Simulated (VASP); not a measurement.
## CmAs: single point with PBE

CmAs:

```xyz
2
Lattice="0.0234 2.9948 3.0271 2.9871 0.0666 2.9839 2.9587 2.9232 0.0950" Properties=species:S:1:pos:R:3 pbc="T T T"
Cm    2.9971    2.9092    2.8484
As    3.1953    3.1650    5.8902
```

```yaml
Program: VASP 6.6.1
Task: single point
Functional: PBE
Potentials_or_basis: VASP PAW PBE potentials, release 64 (Cm, As)
Cutoff: 520 eV
k_mesh: 5 × 5 × 5, shifted
Occupations: methfessel-paxton, width 0.223 eV
Spin: collinear spin
Starting_moments: "[7.26, -0.08] μB"
Dipole_correction: no
Further_INCAR_settings: ALGO = Normal; EDIFF = 1e-06; NBANDS = 22
```

```yaml
Pressure: 2.7 GPa
Largest_force: 1.324 eV/Å
Band_gap_on_the_k_mesh: 0.20 eV (least direct gap 0.40 eV)
Net_moment: 7.00 μB per cell
Site_moments: Cm +6.75; As -0.08 μB
Valence_electrons_inside_the_program's_atomic_spheres: Cm 16.18; As 2.88
```

Forces in eV/Å, atoms in the order of the input:
```
Cm   0.755  1.025  0.364
As  -0.755 -1.025 -0.364
```

Stress tensor (GPa, compression positive):
```
 2.46 -1.01 -0.81
-1.01  5.31 -1.75
-0.81 -1.75  0.36
```

Levels at points of the mesh, in eV from the valence-band top:
Spin up:
| k point | band 13 | band 14 | band 15 | band 16 | band 17 | band 18 |
| --- | --- | --- | --- | --- | --- | --- |
| (0.50, 0.50, 0.00) | -2.42 | -1.51 | -0.20 | 0.51 | 2.77 | 3.36 |
Spin down:
```tsv
k point	band 6	band 7	band 8	band 9	band 10	band 11
(0.50, 0.50, 0.00)	-2.07	-1.58	-1.09	0.20	1.05	1.10
```

It took 6 min on 1 thread of AMD EPYC 7R43 64-Core Processor (Zen 3), on a shared host, peak memory 0.27 GiB.

Caveat: the magnetic or orbital state may not be the lowest; spin-orbit coupling is left out, which moves the levels of the heavy elements; a shifted mesh leaves out Γ, where band edges can lie; forces of over 1 eV/Å act on the atoms, so gaps and moduli don't describe the material at rest. A k mesh can miss the band edges.
